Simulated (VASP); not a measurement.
**Cr: single point with PBE**

The system is Cr.

```xyz
1
Lattice="0.0000 1.8108 1.8108 1.8108 0.0000 1.8108 1.8108 1.8108 0.0000" Properties=species:S:1:pos:R:3 pbc="T T T"
Cr    0.0000    0.0000    0.0000
```

- Program: VASP 6.6.1
- Task: single point
- Functional: PBE
- Potentials or basis: VASP PAW PBE potentials, release 64 (Cr_pv)
- Cutoff: 520 eV
- k mesh: 20 × 20 × 20
- Occupations: gaussian, width 0.1 eV
- Spin: no spin polarisation
- Dipole correction: no
- Further INCAR settings: ALGO = Normal; EDIFF = 1e-06; NBANDS = 12

```
Pressure               : -0.4 GPa
Band gap on the k mesh : zero (band 6 reaches 12.84 eV, above the bottom of band 7 at 9.91 eV)
```

Levels at points of the mesh, in eV from the Fermi level:
| k point | band 2 | band 3 | band 4 | band 5 | band 6 | band 7 | band 8 | band 9 | band 10 | band 11 |
| --- | --- | --- | --- | --- | --- | --- | --- | --- | --- | --- |
| (0.00, 0.00, 0.00) | -42.36 | -42.36 | -7.50 | -0.42 | -0.42 | -0.42 | 1.34 | 1.34 | 7.53 | 19.81 |
| (0.50, 0.00, 0.00) | -42.47 | -42.47 | -3.90 | -0.54 | -0.54 | 0.83 | 2.53 | 2.53 | 7.52 | 9.38 |
| (0.50, 0.50, 0.00) | -42.66 | -42.66 | -4.10 | -3.26 | 2.51 | 2.85 | 2.85 | 3.71 | 7.52 | 12.37 |

Wall time 46 s on 1 thread of Intel Xeon 8259CL, on a shared host, peak memory 0.15 GiB.

Caveat: the run has no spin polarisation. Spin polarisation is off, so any magnetic state and its effect on volume and gap are missing.
